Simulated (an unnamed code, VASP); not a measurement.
# Te2Mo: VASP beside the unnamed code

The input INCAR:

```
SYSTEM = Te2Mo
PREC = Accurate
ENCUT = 500
EDIFF = 1E-6
ISMEAR = -1
SIGMA = 0.05
LREAL = .False.
LASPH = .True.
NELM = 300
ALGO = All
ISIF = 2
LWAVE = .False.
LCHARG = .False.
GGA = LIBXC
LIBXC1 = GGA_X_B88
LIBXC2 = GGA_C_PBE
NBANDS = 35
GGA_COMPAT = .False.
ISEARCH = 1
KPAR = 4
```

Contents of KPOINTS:

```
Automatic mesh
0
Gamma
  4 8 1
  0 0 0
```

Contents of POSCAR:

```
Te2Mo
1.0
    6.3616090156      0.0000000000      0.0000000000
    0.0000000000      3.4804030600      0.0000000000
   -0.0857412231      0.0000000000     36.1758904685
Te Mo
4 2
Direct
    0.4292511000      0.7500000000      0.5407035800
    0.5707489000      0.2500000000      0.4592964200
    0.9208478700      0.2500000000      0.5565273200
    0.0791521300      0.7500000000      0.4434726800
    0.1813475600      0.2500000000      0.4974653700
    0.8186524400      0.7500000000      0.5025346300
```

The input input.yaml:

```yaml
crystal:
  lattice:
    - [6.3616090156, 0.0, 0.0]
    - [0.0, 3.48040306, 0.0]
    - [-0.0857412231, 0.0, 36.1758904685]
  atoms:
    - { symbol: Te, position: [0.4292511, 0.75, 0.54070358] }
    - { symbol: Te, position: [0.5707489, 0.25, 0.45929642] }
    - { symbol: Te, position: [0.92084787, 0.25, 0.55652732] }
    - { symbol: Te, position: [0.07915213, 0.75, 0.44347268] }
    - { symbol: Mo, position: [0.18134756, 0.25, 0.49746537] }
    - { symbol: Mo, position: [0.81865244, 0.75, 0.50253463] }
hamiltonian:
  xc: { exchange: b88, correlation: pbe }
  pseudopotentials: { kind: paw }
kpoints:
  mp_grid: { grid: [4, 8, 1] }
  band_path:
    path:
      - [[0.0, 0.0, 0.0], [0.0, 0.0, 0.5], [-0.4997944133, 0.0, 0.5067361864], [-0.5, 0.0, 0.5], [-0.5, 0.5, 0.5], [-0.5002055867, 0.5, 0.4932638136], [-0.5, 0.5, 0.0], [-0.5, 0.0, 0.0], [-0.5002055867, 0.0, 0.4932638136]]
      - [[-0.4997944133, 0.5, 0.5067361864], [0.0, 0.5, 0.5], [0.0, 0.5, 0.0]]
      - [[0.0, 0.0, 0.5], [0.0, 0.5, 0.5]]
    npoints: 14
scf:
  occupations: { method: fermi_dirac, width: 0.05 }
  n_extra_bands: 15
output:
  forces: true
  stress: true
  eigenvalues: true
  fatbands: false
```

Alike in both runs: functional b88 exchange, pbe correlation; k mesh 4 × 8 × 1; occupations fermi-dirac, width 0.05 eV; no spin polarisation.

```csv
,VASP,unnamed code
version,VASP 6.6.1,unnamed code
potentials or method,"VASP PAW PBE potentials, release 64 (Te, Mo_sv)",unnamed-code PAW
plane-wave cutoff (eV),500,420
valence electrons in the cell,52,92
task,single point,band structure
```

```csv
,VASP,unnamed code,unnamed code less VASP
gap on the k mesh at the Fermi level (eV),none,none,-
rms of the force components (eV/Å),0.091,0.084,-0.0066
```

VASP's potentials were made for PBE, not for b88 exchange, pbe correlation. Atom by atom the forces differ by 0.009 eV/Å (rms over components). A gap of «none» marks a metal or a gap that the smearing closes. VASP's potentials hold 52 valence electrons a cell and the unnamed code's 92, so a difference there can come from the potentials and not from the codes.

Spin-orbit coupling is off throughout.

Run times:

|  | VASP | unnamed code |
| --- | --- | --- |
| wall time | not given | 128 s |
| run on | 4 cores (one MPI rank each) | 2 threads |
| processor | Intel Xeon Platinum 8259CL (Skylake/Cascade Lake) | Arm Neoverse V1 |
| launch command | `mpirun -np 4 vasp_std > vasp.out` | `dft run input.yaml --threads 2 --pin off --max-ram 5120MiB --backend cpu --events-out ev --progress --plain --runs-dir out` |

Each time is that of a single run on a host shared with other jobs, which can slow it. A time includes anything else that the run computed. The unnamed code was a development build.
